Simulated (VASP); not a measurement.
# Cr (Im-3m) in VASP: a series of runs

The runs below take Cr through single point, relaxation of cell and atoms, with RPBE.

Everything below comes from runs of VASP 6.6.1. Logs are shortened: lines on timing, memory, paths and dates and some standing lists are left out, and cuts for length are marked.

### Step 1. The cell of the first run

The structure is cubic, space group Im-3m (No. 229). Conventional cell: a = 2.868 Å, b = 2.868 Å, c = 2.868 Å, α = 90.00°, β = 90.00°, γ = 90.00°. Cr (site symmetry m-3m) has 14 Cr at 2.48 to 2.87 Å within 3.3 Å.

### Step 2. Single point, RPBE

INCAR

```
SYSTEM = Cr
PREC     = Accurate       ! precision mode
ENCUT    = 520            ! plane-wave cutoff, eV
EDIFF    = 1E-6           ! SCF threshold, eV
ISMEAR   = -1             ! smearing method
SIGMA    = 0.1            ! smearing width, eV
LREAL    = .False.        ! projectors in reciprocal space
LASPH    = .True.         ! aspherical terms in the spheres
NELM     = 80             ! most SCF steps
ALGO     = Normal         ! electronic algorithm
ISIF     = 2              ! what is computed and relaxed
LWAVE    = .False.        ! write WAVECAR
LCHARG   = .False.        ! write CHGCAR
GGA      = RP             ! functional
NBANDS   = 12             ! bands
```

KPOINTS

```
regular mesh
0
Gamma
  15 15 15
  0 0 0
```

POSCAR

```
Cr
1.0
   -1.4341531874      1.4341531874      1.4341531874
    1.4341531874     -1.4341531874      1.4341531874
    1.4341531874      1.4341531874     -1.4341531874
Cr
1
Direct
    0.0000000000      0.0000000000      0.0000000000
```

Potentials or basis: VASP PAW PBE potentials, release 64 (Cr_pv).

Run with:

```
$ cat potpaw_PBE.64/Cr_pv/POTCAR > POTCAR
$ mpirun -np 1 vasp_std > vasp.out
```

OUTCAR:

```text
SYSTEM = Cr
   PREC = Accurate
   ENCUT = 520
   EDIFF = 1E-6
   ISMEAR = -1
   LREAL = .False.
   LASPH = .True.
   NELM = 80
   ISIF = 2
   GGA = RP

 ion  position               nearest neighbor table
   1  0.000  0.000  0.000-

  LATTYP: Found a body centered cubic cell.
 ALAT       =     2.8683063748

  Lattice vectors:

 A1 = (  -1.4341531874,   1.4341531874,   1.4341531874)
 A2 = (   1.4341531874,  -1.4341531874,   1.4341531874)
 A3 = (   1.4341531874,   1.4341531874,  -1.4341531874)

Analysis of symmetry for initial positions (statically):
=====================================================================
 Subroutine PRICEL returns:
 Original cell was already a primitive cell.

 Routine SETGRP: Setting up the symmetry group for a
 body centered cubic supercell.

 Subroutine GETGRP returns: Found 48 space group operations
[... 9 lines left out ...]

 Routine SETGRP: Setting up the symmetry group for a
 body centered cubic supercell.

 Subroutine GETGRP returns: Found 48 space group operations
[... 11 lines left out ...]
                                     Primitive cell

  volume of cell :      11.7990

  direct lattice vectors                    reciprocal lattice vectors
    -1.434153187  1.434153187  1.434153187     0.000000000  0.348637792  0.348637792
     1.434153187 -1.434153187  1.434153187     0.348637792  0.000000000  0.348637792
     1.434153187  1.434153187 -1.434153187     0.348637792  0.348637792  0.000000000

  length of vectors
     2.484026186  2.484026186  2.484026186     0.493048293  0.493048293  0.493048293

  position of ions in fractional coordinates (direct lattice)
     0.000000000  0.000000000  0.000000000

  ion indices of the primitive-cell ions
   primitive index   ion index
                 1           1

----------------------------------------------------------------------------------------

 KPOINTS: regular mesh

Automatic generation of k-mesh.
 Grid dimensions read from file:
 generate k-points for:   15   15   15

 Generating k-lattice:

  Cartesian coordinates                     Fractional coordinates (reciprocal lattice)
     0.000000000  0.023242519  0.023242519     0.066666667  0.000000000  0.000000000
     0.023242519  0.000000000  0.023242519     0.000000000  0.066666667  0.000000000
     0.023242519  0.023242519  0.000000000     0.000000000  0.000000000  0.066666667

  Length of vectors
     0.032869886  0.032869886  0.032869886

  Shift w.r.t. Gamma in fractional coordinates (k-lattice)
     0.000000000  0.000000000  0.000000000

 Subroutine IBZKPT returns following result:
 ===========================================

 Found    120 irreducible k-points:

 Following reciprocal coordinates:
            Coordinates               Weight
  0.000000  0.000000  0.000000      1.000000
  0.066667  0.000000  0.000000     12.000000
  0.133333  0.000000  0.000000     12.000000
  0.200000  0.000000  0.000000     12.000000
  0.266667  0.000000  0.000000     12.000000
  0.333333  0.000000  0.000000     12.000000
[... 16 lines left out ...]
  0.333333  0.200000  0.000000     48.000000
  0.400000  0.200000  0.000000     24.000000
 [... further k-points ...]
   k-points           NKPTS =    120   k-points in BZ     NKDIM =    120   number of bands    NBANDS=     12
   number of dos      NEDOS =    301   number of ions     NIONS =      1
   total plane-waves  NPLWV =   5832
   dimension x,y,z NGX =    18 NGY =   18 NGZ =   18
   dimension x,y,z NGXF=    36 NGYF=   36 NGZF=   36
   ions per type =               1
   NGX,Y,Z   is equivalent  to a cutoff of  12.05, 12.05, 12.05 a.u.
   NGXF,Y,Z  is equivalent  to a cutoff of  24.09, 24.09, 24.09 a.u.
 SYSTEM =  Cr
   PREC   = accura    normal or accurate (medium, high low for compatibility)
   ISTART =      0    job   : 0-new  1-cont  2-samecut
   ICHARG =      2    charge: 1-file 2-atom 10-const
   ISPIN  =      1    spin polarized calculation?
   LNONCOLLINEAR =      F non collinear calculations
   LSORBIT =      F    spin-orbit coupling
   LASPH  =      T    aspherical Exc in radial PAW
   ENCUT  =  520.0 eV  38.22 Ry    6.18 a.u.   4.62  4.62  4.62*2*pi/ulx,y,z
   NELM   =     80;   NELMIN=  2; NELMDL= -5     # of ELM steps
   EDIFF  = 0.1E-05   stopping-criterion for ELM
   LREAL  =      F    real-space projection
   EDIFFG = 0.1E-04   stopping-criterion for IOM
   NSW    =      0    number of steps for IOM
   IBRION =     -1    ionic relax: 0-MD 1-quasi-New 2-CG
   NFREE  =      0    steps in history (QN), initial steepest desc. (CG)
   ISIF   =      2    stress and relaxation
   ISYM   =      2    0-nonsym 1-usesym 2-fastsym
   POTIM  = 0.5000    time-step for ionic-motion
   TEBEG  =    0.0;   TEEND  =   0.0 temperature during run
   PSTRESS=    0.0 pullay stress
   NELECT =      12.0000    total number of electrons
   NUPDOWN=      -1.0000    fix difference up-down
   EMIN   =  10.00;   EMAX   =-10.00  energy-range for DOS
   EFERMI =   0.00;   METHOD = LEGACY
   ISMEAR =    -1;   SIGMA  =   0.10  broadening in eV -4-tet -1-fermi 0-gaus
   EFERMI_NEDOS =   21; number of points for ismear=-14 and -15
   IALGO  =     38    algorithm
   IMIX   =      4    mixing-type and parameters
     AMIX     =   0.40;   BMIX     =  1.00
     AMIX_MAG =   1.60;   BMIX_MAG =  1.00
  volume/ion in A,a.u.               =      11.80        79.62
  Fermi-wavevector in a.u.,A,eV,Ry     =   1.646341  3.111133 36.877742  2.710438
  Thomas-Fermi vector in A             =   2.735985
   LORBIT       =      0    0 simple, 1 ext, 2 COOP (PROOUT), +10 PAW based schemes
   GGA     = RP    functional components
   LHFCALC =     F    Hartree Fock is set to
   AEXX    =    0.0000 exact exchange contribution
   IVDW    =     0    specifies the selected vdW correction
   LEPSILON=     F    determine dielectric tensor
   LRPA    =     F    only Hartree local field effects (RPA)
 non-spin polarized calculation
  energy-cutoff  :      520.00
  volume of cell :       11.80
 maximum number of plane-waves:       329
   NGX =  9   NGY =  9   NGZ =  9

 number of electron      11.9999983 magnetization

 Free energy of the ion-electron system (eV)
  ---------------------------------------------------
  ext. energy  EPLUGINS =         0.00000000
  ---------------------------------------------------
  free energy    TOTEN  =        -8.99651389 eV

  energy without entropy =       -8.96800093  energy(sigma->0) =       -8.98225741

 E-fermi :  10.7776     XC(G=0): -13.4339

 val. band max:       10.7700664433   @ k =  -0.3333   0.4000   0.2667
 cond. band min:      10.7900578286   @ k =   0.4000   0.0667   0.0667
 fundamental gap:      0.0199913852
 Fermi energy:        10.7776173756

 k-point     1 :       0.0000    0.0000    0.0000
  band No.  band energies     occupation
      1     -32.0329      2.00000
      2     -32.0329      2.00000
      3     -32.0329      2.00000
      4       2.9968      2.00000
      5       9.9074      1.99967
      6       9.9074      1.99967
      7       9.9074      1.99967
      8      11.9201      0.00002
      9      11.9201      0.00002
     10      17.9400      0.00000
     11      32.9014      0.00000
     12      32.9014      0.00000

 k-point     2 :       0.0667    0.0000    0.0000
  band No.  band energies     occupation
      1     -32.0713      2.00000
      2     -32.0447      2.00000
      3     -32.0331      2.00000
      4       3.1881      2.00000
      5       9.8344      1.99984
      6       9.8948      1.99971
      7      10.0354      1.99880
      8      11.8392      0.00005
      9      11.9253      0.00002
     10      17.9400      0.00000
     11      32.4211      0.00000
     12      32.8350      0.00000

 k-point     3 :       0.1333    0.0000    0.0000
  band No.  band energies     occupation
      1     -32.1790      2.00000
      2     -32.0780      2.00000
      3     -32.0337      2.00000
      4       3.7388      2.00000
      5       9.6327      1.99998
      6       9.8294      1.99985
      7      10.4071      1.95197
      8      11.6710      0.00026
      9      11.9440      0.00002
     10      17.9398      0.00000
     11      31.0894      0.00000
     12      32.4412      0.00000

 k-point     4 :       0.2000    0.0000    0.0000
  band No.  band energies     occupation
      1     -32.3354      2.00000
      2     -32.1269      2.00000
      3     -32.0346      2.00000
      4       4.5696      2.00000
      5       9.3472      2.00000
      6       9.6833      1.99996
      7      10.9849      0.22363
      8      11.5737      0.00070
      9      11.9826      0.00001
     10      17.9393      0.00000
     11      29.0980      0.00000
     12      31.5014      0.00000

 k-point     5 :       0.2667    0.0000    0.0000
  band No.  band energies     occupation
      1     -32.5120      2.00000
      2     -32.1826      2.00000
      3     -32.0357      2.00000
      4       5.4986      2.00000
      5       9.0347      2.00000
      6       9.5964      1.99999
      7      11.6195      0.00044
      8      11.7012      0.00020
      9      12.0441      0.00001
     10      17.9383      0.00000
     11      26.7150      0.00000
     12      30.2696      0.00000

 k-point     6 :       0.3333    0.0000    0.0000
  band No.  band energies     occupation
      1     -32.6778      2.00000
      2     -32.2356      2.00000
      3     -32.0368      2.00000
      4       6.1910      2.00000
      5       8.7497      2.00000
      6       9.9243      1.99961
      7      11.7517      0.00012
      8      12.1210      0.00000
      9      12.4532      0.00000
     10      17.9363      0.00000
     11      24.2615      0.00000
     12      29.1099      0.00000

 k-point     7 :       0.4000    0.0000    0.0000
  band No.  band energies     occupation
      1     -32.8054      2.00000
      2     -32.2767      2.00000
      3     -32.0376      2.00000
      4       6.4419      2.00000
      5       8.5355      2.00000
      6      10.7922      0.92715
      7      11.8857      0.00003
      8      12.1947      0.00000
      9      13.1000      0.00000
     10      17.9322      0.00000
     11      22.0803      0.00000
     12      28.2401      0.00000

 k-point     8 :       0.4667    0.0000    0.0000
  band No.  band energies     occupation
      1     -32.8746      2.00000
      2     -32.2991      2.00000
      3     -32.0381      2.00000
      4       6.4660      2.00000
      5       8.4212      2.00000
      6      11.6508      0.00032
      7      11.9405      0.00002
      8      12.2404      0.00000
      9      13.4819      0.00000
     10      17.9253      0.00000
     11      20.6693      0.00000
     12      27.7776      0.00000
[... 166 lines left out ...]
 k-point    20 :       0.4000    0.1333    0.0000
  band No.  band energies     occupation
      1     -32.8281      2.00000
      2     -32.3460      2.00000
      3     -32.0862      2.00000
      4       6.8873      2.00000
      5       8.4819      2.00000
      6      10.3116      1.98125
      7      11.8389      0.00005
      8      12.5416      0.00000
      9      14.9208      0.00000
     10      17.9253      0.00000
     11      20.6652      0.00000
     12      26.3743      0.00000

 k-point    21 :       0.2000    0.2000    0.0000
  band No.  band energies     occupation
      1     -32.6472      2.00000
      2     -32.2601      2.00000
      3     -32.0990      2.00000
      4       6.7510      2.00000
      5       8.7475      2.00000
      6       9.1023      2.00000
      7      11.4924      0.00157
      8      12.2852      0.00000
      9      13.2824      0.00000
     10      17.9369      0.00000
     11      25.6138      0.00000
     12      26.4054      0.00000

 k-point    22 :       0.2667    0.2000   -0.0000
  band No.  band energies     occupation
      1     -32.7210      2.00000
      2     -32.3370      2.00000
      3     -32.1103      2.00000
      4       7.2528      2.00000
      5       8.5590      2.00000
      6       9.2324      2.00000
      7      11.6423      0.00035
      8      12.3610      0.00000
      9      14.4330      0.00000
     10      17.9348      0.00000
     11      23.4900      0.00000
     12      25.2598      0.00000

 k-point    23 :       0.3333    0.2000    0.0000
  band No.  band energies     occupation
      1     -32.7639      2.00000
      2     -32.3980      2.00000
      3     -32.1157      2.00000
      4       7.3456      2.00000
      5       8.5086      2.00000
      6       9.5265      1.99999
      7      11.8028      0.00007
      8      12.4340      0.00000
      9      15.6423      0.00000
     10      17.9302      0.00000
     11      21.4073      0.00000
     12      24.6588      0.00000

 k-point    24 :       0.4000    0.2000    0.0000
  band No.  band energies     occupation
      1     -32.7775      2.00000
      2     -32.4213      2.00000
      3     -32.1173      2.00000
      4       7.3308      2.00000
      5       8.4991      2.00000
      6       9.6725      1.99997
      7      11.8629      0.00004
      8      12.4814      0.00000
      9      16.3375      0.00000
     10      17.9230      0.00000
     11      20.3937      0.00000
     12      24.4482      0.00000

 [... further k-points ...]
[... 5 lines left out ...]
  --------------------------------------------------------------------------------------
  -------------------------------------------------------------------------------------
  Total       -0.0301523     -0.0301523     -0.0301523      0.0000000      0.0000000     -0.0000000
  in kB       -4.0943448     -4.0943448     -4.0943448      0.0000000      0.0000000     -0.0000000
  external PRESSURE =      -4.0943448 kB  Pullay stress =       0.0000000 kB

 VOLUME and BASIS-vectors are now :
 -----------------------------------------------------------------------------
  energy-cutoff  :      520.00
  volume of cell :       11.80
      direct lattice vectors                 reciprocal lattice vectors
    -1.434153187  1.434153187  1.434153187     0.000000000  0.348637792  0.348637792
     1.434153187 -1.434153187  1.434153187     0.348637792  0.000000000  0.348637792
     1.434153187  1.434153187 -1.434153187     0.348637792  0.348637792  0.000000000

 POSITION                                       TOTAL-FORCE (eV/Angst)
 -----------------------------------------------------------------------------------
      0.00000      0.00000      0.00000        -0.000000      0.000000     -0.000000
 -----------------------------------------------------------------------------------
    total drift:                                0.000000      0.000000      0.000000

  FREE ENERGIE OF THE ION-ELECTRON SYSTEM (eV)
  ---------------------------------------------------
  free  energy   TOTEN  =        -8.9965138941 eV

  energy  without entropy=       -8.9680009268  energy(sigma->0) =       -8.98225741
```

Wall time 8.1 s (1 thread of Intel Xeon 6975P-C (Granite Rapids), shared host); peak memory 0.12 GiB.

Results:

* Free energy: -8.9965 eV
* Pressure: -0.4 GPa
* Band gap on the k mesh: zero (band 6 reaches 13.03 eV, above the bottom of band 7 at 9.91 eV)

Levels at points of the mesh, in eV from the Fermi level:
| k point | band 2 | band 3 | band 4 | band 5 | band 6 | band 7 | band 8 | band 9 | band 10 | band 11 |
| --- | --- | --- | --- | --- | --- | --- | --- | --- | --- | --- |
| (0.00, 0.00, 0.00) | -42.81 | -42.81 | -7.78 | -0.87 | -0.87 | -0.87 | 1.14 | 1.14 | 7.16 | 22.12 |

Caveat: the PAW data sets were made with another functional, which shifts forces and pressure a little; the run has no spin polarisation.

### Step 3. Relaxation of cell and atoms, RPBE

This run uses another cell than the first one, of 11.99 Å³/atom, 1.016 times its volume.

INCAR

```
SYSTEM = Cr
PREC = Accurate ; ENCUT = 600
EDIFF = 1E-7 ; ISMEAR = -1
SIGMA = 0.1 ; LREAL = .False.
LASPH = .True. ; NELM = 80
ALGO = Normal ; ISIF = 3
LWAVE = .False. ; LCHARG = .False.
GGA = RP ; IBRION = 2
NSW = 80 ; EDIFFG = -0.01
```

KPOINTS is that of step 2.

POSCAR

```
Cr
1.0
   -1.4419500000      1.4419500000      1.4419500000
    1.4419500000     -1.4419500000      1.4419500000
    1.4419500000      1.4419500000     -1.4419500000
Cr
1
Direct
    0.0000000000      0.0000000000      0.0000000000
```

Potentials or basis: VASP PAW PBE potentials, release 64 (Cr_pv).

Run with:

```
$ cat potpaw_PBE.64/Cr_pv/POTCAR > POTCAR
$ mpirun -np 1 vasp_std > vasp.out
```

Wall time 22 s (1 thread of Intel Xeon 6975P-C (Granite Rapids), shared host); peak memory 0.14 GiB.

The run converged. Its results:

```
Free energy                            : -8.9964 eV
Relaxed volume                         : 11.78 Å³/atom
Relaxed cell                           : a = 2.483 Å, b = 2.483 Å, c = 2.483 Å, α = 109.47°, β = 109.47°, γ = 109.47°
Space group after relaxing (to 0.05 Å) : Im-3m (No. 229)
Energy gained by relaxing              : 2.9 meV/atom
Ionic steps                            : 3
Pressure after relaxing                : 0.0 GPa
Band gap on the k mesh                 : zero (band 6 reaches 13.06 eV, above the bottom of band 7 at 9.93 eV)
```

The path:
```
step  energy change (eV)  largest force (eV/Å)  pressure (GPa)  volume (Å³)
   1              0.0000                0.0000           -4.21        11.99
   2              0.0041                0.0000            7.05        11.45
   3             -0.0029                0.0000           -0.03        11.78
```

Final structure:
```xyz
1
Lattice="-1.4333 1.4333 1.4333 1.4333 -1.4333 1.4333 1.4333 1.4333 -1.4333" Properties=species:S:1:pos:R:3 pbc="T T T"
Cr    0.0000    0.0000    0.0000
```

Levels at points of the mesh, in eV from the Fermi level:
```
           k point  band 2  band 3  band 4  band 5  band 6  band 7  band 8  band 9  band 10
(0.00, 0.00, 0.00)  -42.81  -42.81   -7.79   -0.87   -0.87   -0.87    1.14    1.14     7.16
```

Caveat: the PAW data sets were made with another functional, which shifts forces and pressure a little; the run has no spin polarisation.
